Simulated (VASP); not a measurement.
Write the native input for VASP 6.6.1 that does the following.

* Task: electric field gradients
* Functional: PBE
* Potentials or basis: VASP PAW PBE potentials, release 64 (Cd, F)
* Cutoff: 520 eV
* k mesh: 10 × 10 × 10
* Occupations: fermi-dirac, width 0.03 eV
* Spin: no spin polarisation
* Dipole correction: no
* Further INCAR settings: ALGO = Normal; EDIFF = 1e-08; NBANDS = 20

The structure of CdF2 lies in POSCAR:

```
CdF2
1.0
    0.0000000000      2.6940000000      2.6940000000
    2.6940000000      0.0000000000      2.6940000000
    2.6940000000      2.6940000000      0.0000000000
Cd F
1 2
Direct
    0.0000000000      0.0000000000      0.0000000000
    0.2500000000      0.2500000000      0.2500000000
    0.7500000000      0.7500000000      0.7500000000
```

The input as run:

INCAR

```
SYSTEM = CdF2
PREC = Accurate
ENCUT = 520
EDIFF = 1E-8
ISMEAR = -1
SIGMA = 0.03
LREAL = .FALSE.
LASPH = .TRUE.
NELM = 120
ALGO = Normal
ISIF = 2
LWAVE = .FALSE.
LCHARG = .FALSE.
GGA = PE
LEFG = .TRUE.
NBANDS = 20
GGA_COMPAT = .FALSE.
```

KPOINTS

```
regular mesh
0
G
  10 10 10
  0 0 0
```

Potentials or basis: VASP PAW PBE potentials, release 64 (Cd, F).

Launch:

```bash
$ cat potpaw_PBE.64/Cd/POTCAR potpaw_PBE.64/F/POTCAR > POTCAR
$ mpirun -np 1 vasp_std > vasp.out
```

Results of the run:

```yaml
Pressure: 6.2 GPa
Band_gap_on_the_k_mesh: 3.08 eV (least direct gap 3.57 eV)
Largest_electric_field_gradient_by_atom: under 0.05 V/Å² on every atom
```

Caveat: the cell stands under pressure.

Wall time 39 s on 1 thread of Intel Xeon 8481C, with other jobs on the host, peak memory 0.18 GiB.
